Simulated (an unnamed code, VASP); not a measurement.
## Ge4MoW in VASP and in the unnamed code

```xyz
12
Lattice="3.4812 0.0000 0.0000 0.0000 8.6226 0.0000 0.0000 0.0000 6.4186" Properties=species:S:1:pos:R:3 pbc="T T T"
Ge    1.7406    2.5015    0.8691
Ge    0.0000    6.8271    2.3441
Ge    1.7406    6.1211    4.0785
Ge    0.0000    1.7955    5.5534
Ge    1.7406    7.6097    0.3948
Ge    0.0000    3.2982    2.8080
Ge    1.7406    1.0130    3.6042
Ge    0.0000    5.3245    6.0173
Mo    0.0000    7.9382    4.8155
Mo    0.0000    0.6844    1.6062
W     1.7406    3.6292    4.8149
W     1.7406    4.9934    1.6056
```

Alike in both runs: functional PBE; k mesh 12 × 6 × 6; occupations gaussian, width 0.1 eV; no spin polarisation.

The unnamed code relaxed the structure, and its values are those at the end. VASP's run is a single point on that final structure, the one shown.

```csv
,VASP,unnamed code
version,VASP 6.6.1,unnamed code
potentials or method,"VASP PAW PBE potentials, release 64 (Ge_d, Mo_sv, W_sv)","scalar-relativistic, plane waves, PAW"
plane-wave cutoff (eV),520,420
valence electrons in the cell,168,168
```

The unnamed code gave:

- gap on the k mesh at the Fermi level (eV): none
- pressure (GPa): 0.0

Problem. Which values does VASP return?

Solution. gap on the k mesh at the Fermi level (eV): none; pressure (GPa): 0.2.

A gap of «none» marks a metal or a gap that the smearing closes. The functional is the same, so the differences come from potentials, cutoffs and numerics.

Spin-orbit coupling is off throughout.

How long it took:

|  | VASP | unnamed code |
| --- | --- | --- |
| wall time | not given | 60 s |
| run on | 4 cores (one MPI rank each) | 4 threads |
| processor | Intel Xeon 6975P-C (Granite Rapids) | AMD EPYC 9R45 (Zen 5) |
| launch command | `mpirun -np 4 vasp_std > vasp.out` | `dft run input.yaml --threads 4 --pin off --max-ram 8192MiB --backend cpu --events-out ev --progress --plain --runs-dir out` |

Each run was timed once on a host shared with other jobs, which can slow it. The unnamed code's time covers its whole relaxation, of 2 steps. The unnamed code was a development build. These times show the scale of the cost.
